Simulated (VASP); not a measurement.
Set up this calculation in VASP 6.6.1, as the native input.

| Quantity | Value |
| --- | --- |
| Task | relaxation of cell and atoms |
| Functional | r2SCAN |
| Potentials or basis | VASP PAW PBE potentials, release 64 (Ca_sv, S) |
| Cutoff | 550 eV |
| k mesh | 8 × 8 × 8 |
| Occupations | gaussian, width 0.01 eV |
| Spin | no spin polarisation |
| Target pressure | 15 GPa |
| Dipole correction | no |
| Further INCAR settings | ALGO = Normal; EDIFF = 1e-07; IBRION = 2; EDIFFG = -0.002; NSW = 100; ISIF = 3 |

CaS:

```
Ca S
1.0
     2.84788    2.84788    0.00000
    -2.84788    2.84788    0.00000
     0.00000    2.84788    2.84788
Ca S
1 1
Cartesian
  0.0000 0.0000 0.0000
  0.0000 2.8479 0.0000
```

One way to write it, as run:

POSCAR

```
CaS
1.0
    2.8478793990      2.8478793990      0.0000000000
   -2.8478793990      2.8478793990      0.0000000000
    0.0000000000      2.8478793990      2.8478793990
Ca S
1 1
Direct
    0.0000000000      0.0000000000      0.0000000000
    0.5000000000      0.5000000000      0.0000000000
```

INCAR.step1

```
SYSTEM = CaS
ALGO = Normal
EDIFF = 1E-5
EDIFFG = -0.005
ENCUT = 550
GGA = PE
GGA_COMPAT = .FALSE.
IBRION = 2
ISIF = 3
ISMEAR = 0
LASPH = .TRUE.
LCHARG = .FALSE.
LREAL = .FALSE.
LWAVE = .TRUE.
NELM = 120
NELMIN = 4
NSW = 100
PREC = Accurate
SIGMA = 0.01
```

INCAR.step2

```
SYSTEM = CaS
ALGO = Normal
EDIFF = 1E-7
EDIFFG = -0.002
ENCUT = 550
GGA_COMPAT = .FALSE.
IBRION = 2
ISIF = 3
ISMEAR = 0
ISTART = 1
LASPH = .TRUE.
LCHARG = .FALSE.
LMIXTAU = .TRUE.
LREAL = .FALSE.
LWAVE = .FALSE.
METAGGA = R2SCAN
NELM = 120
NELMIN = 4
NSW = 100
PREC = Accurate
PSTRESS = 150.0
SIGMA = 0.01
```

KPOINTS

```
k-points
0
G
  8 8 8
  0 0 0
```

Potentials or basis: VASP PAW PBE potentials, release 64 (Ca_sv, S).

The run is started by

```console
$ cat potpaw_PBE.64/Ca_sv/POTCAR potpaw_PBE.64/S/POTCAR > POTCAR
$ cp INCAR.step1 INCAR
$ mpirun -np 1 vasp_std > vasp.out
$ cp INCAR.step2 INCAR
$ mpirun -np 1 vasp_std > vasp.out
```

Results of the run:

| Item | Value |
| --- | --- |
| Relaxed volume | 19.55 Å³/atom |
| Relaxed cell | a = 3.810 Å, b = 3.810 Å, c = 3.810 Å, α = 60.00°, β = 60.00°, γ = 90.00° |
| Space group after relaxing (to 0.1 Å) | Fm-3m (No. 225) |
| Energy change on relaxing (the run minimises the enthalpy) | +147.9 meV/atom |
| Ionic steps | 7 |
| Pressure after relaxing | 15.0 GPa |
| Band gap on the k mesh | 2.31 eV (least direct gap 3.25 eV) |

Caveat: the cell is relaxed towards a set pressure, so the run minimises the enthalpy, not the energy; the volume moved by over 15 % at a fixed basis, so the end points are rough; the PAW data sets were made with another functional, which shifts forces and pressure a little.

Run time: 6 min on 1 thread of Intel(R) Xeon(R) Platinum 8259CL CPU @ 2.50GHz (Skylake/Cascade Lake), with other jobs on the host, peak memory 0.21 GiB.
